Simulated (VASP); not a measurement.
**SnO (rocksalt type): electric field gradients with PBE**

Crystal: SnO (rocksalt type).

```
CELL_PARAMETERS angstrom
0.00000 2.58013 2.58013
2.58013 0.00000 2.58013
2.58013 2.58013 0.00000
ATOMIC_POSITIONS crystal
Sn 0.00000 0.00000 0.00000
O 0.50000 0.50000 0.50000
```

This cell differs from its parent crystal: volume scaled by 1.025.

```
Program                : VASP 6.6.1
Task                   : electric field gradients
Functional             : PBE
Potentials or basis    : VASP PAW PBE potentials, release 64 (Sn_d, O)
Cutoff                 : 520 eV
k mesh                 : 14 × 14 × 14
Occupations            : fermi-dirac, width 0.03 eV
Spin                   : no spin polarisation
Dipole correction      : no
Further INCAR settings : ALGO = Normal; EDIFF = 1e-08; NBANDS = 17
```

```yaml
Pressure: -2.1 GPa
Band_gap_on_the_k_mesh: 0.05 eV, direct
```

Levels at points of the mesh, in eV from the valence-band top:
| k point | band 7 | band 8 | band 9 | band 10 | band 11 | band 12 | band 13 | band 14 |
| --- | --- | --- | --- | --- | --- | --- | --- | --- |
| (0.00, 0.00, 0.00) | -6.76 | -3.11 | -3.11 | -3.11 | 7.28 | 7.28 | 7.28 | 9.91 |
| (0.50, 0.00, 0.00) | -8.18 | -2.93 | -2.93 | -0.78 | 0.55 | 4.14 | 4.14 | 9.33 |
| (0.50, 0.50, 0.00) | -6.12 | -4.78 | -4.15 | -4.15 | 3.40 | 5.16 | 5.54 | 5.54 |

It took 50 s on 1 thread of Intel(R) Xeon(R) 6975P-C (Granite Rapids), with other jobs on the host, peak memory 0.19 GiB.

Caveat: without QUAD_EFG the Cq values of the log hold for a quadrupole moment of 1 mb, not for the nuclei; spin-orbit coupling is left out, which moves the levels of the heavy elements. A k mesh can miss the band edges.
